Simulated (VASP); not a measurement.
Wanted: the native input for a VASP 6.6.1 run.

| Quantity | Value |
| --- | --- |
| Task | single point |
| Functional | PBE |
| Potentials or basis | VASP PAW PBE potentials, release 64 (In_d, Ga_d, Se) |
| Cutoff | 500 eV |
| k mesh | 4 × 4 × 4 |
| Occupations | gaussian, width 0.15 eV |
| Spin | no spin polarisation |
| Dipole correction | no |
| Further INCAR settings | ALGO = Normal; EDIFF = 1e-06; NBANDS = 23 |

The structure of InGaSe lies in POSCAR:

```
InGaSe
1.0
    2.7662159683      1.5970755339      2.9539547128
   -2.7662159683      1.5970755339      2.9539547128
    0.0000000000     -3.1941510678      2.9539547128
In Ga Se
1 1 1
Direct
    0.7272548686      0.7272548686      0.7272548686
    0.0935738222      0.0935738222      0.0935738222
    0.3934051992      0.3934051992      0.3934051992
```

The cell was generated, and may not be a known phase.

These files were run (other wordings do the same):

INCAR

```
  ALGO = Normal
  EDIFF = 1E-6
  ENCUT = 500
  GGA = PE
  GGA_COMPAT = F
  ISIF = 2
  ISMEAR = 0
  LASPH = T
  LCHARG = F
  LREAL = F
  LWAVE = F
  NBANDS = 23
  NELM = 120
  PREC = Accurate
  SIGMA = 0.15
```

KPOINTS

```
k-points
0
Gamma
  4 4 4
```

Potentials or basis: VASP PAW PBE potentials, release 64 (In_d, Ga_d, Se).

The run is started by

```console
$ cat potpaw_PBE.64/In_d/POTCAR potpaw_PBE.64/Ga_d/POTCAR potpaw_PBE.64/Se/POTCAR > POTCAR
$ mpirun -np 1 vasp_std > vasp.out
```

Results of the run:

```yaml
Pressure: 0.0 GPa
Largest_force: 0.016 eV/Å
Band_gap_on_the_k_mesh: zero (bands 16 and 17 overlap by 0.92 eV)
```

Caveat: the k points lie up to 0.37 Å⁻¹ apart, too coarse for converged energies and pressures of a metal; spin-orbit coupling is left out, which moves the levels of the heavy elements.

Wall time 14 s on 1 thread of Intel Xeon 8481C, with other jobs on the host, peak memory 0.18 GiB.
